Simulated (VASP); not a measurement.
Wanted: the native input for a VASP 6.6.1 run.

* Task: single point
* Functional: PBE
* Dispersion: D3(BJ)
* Potentials or basis: VASP PAW PBE potentials, release 64 (Sn_d, O)
* Cutoff: 520 eV
* k mesh: 7 × 7 × 1
* Occupations: gaussian, width 0.05 eV
* Spin: no spin polarisation
* Dipole correction: yes
* Further INCAR settings: ALGO = Normal; EDIFF = 1e-06; NBANDS = 50; NELMDL = -8

The structure of SnO lies in POSCAR:

```
SnO
1.0
    3.8201526697      0.0002954396      0.0000000000
   -0.0003145245      3.8201526682      0.0000000000
    0.0000000000      0.0000000000     22.2260755522
Sn O
4 4
Direct
    0.9999453086      0.9999453086      0.2024648926
    0.4999453086      0.4999453086      0.3087131355
    0.6666119753      0.6666119753      0.4984533069
    1.1666119753      1.1666119753      0.6046989667
    0.9999461247      0.4999461247      0.2555946436
    0.4999461247      0.9999461247      0.2555946436
    0.6666111591      1.1666111591      0.5515742958
    1.1666111591      0.6666111591      0.5515742958
```

This cell differs from its parent crystal: layers slid over each other, then relaxed in part.

These files were run (other wordings do the same):

INCAR

```
SYSTEM = SnO
ALGO = Normal ; DIPOL = 0.5 0.5 0.404
EDIFF = 1E-6 ; ENCUT = 520
GGA = PE ; GGA_COMPAT = .False.
IDIPOL = 3 ; ISIF = 2
ISMEAR = 0 ; IVDW = 12
LASPH = .True. ; LCHARG = .False.
LDIPOL = .True. ; LREAL = .False.
LWAVE = .False. ; NBANDS = 50
NELM = 120 ; NELMDL = -8
PREC = Accurate ; SIGMA = 0.05
```

KPOINTS

```
k-points
0
Gamma
  7 7 1
  0 0 0
```

Potentials or basis: VASP PAW PBE potentials, release 64 (Sn_d, O).

The run is started by

```bash
$ cat potpaw_PBE.64/Sn_d/POTCAR potpaw_PBE.64/O/POTCAR > POTCAR
$ mpirun -np 1 vasp_std > vasp.out
```

It gave:

```yaml
Largest_force: 0.101 eV/Å
Band_gap_on_the_k_mesh: 2.52 eV (least direct gap 2.56 eV)
Dispersion_energy_per_atom: -0.154 eV
```

Caveat: the cell differs from its parent crystal (layers slid over each other, then relaxed in part); spin-orbit coupling is left out, which moves the levels of the heavy elements.

It took 4.5 min on 1 thread of Oxide Virtual Turin-like Processor, on a shared host, peak memory 0.41 GiB.
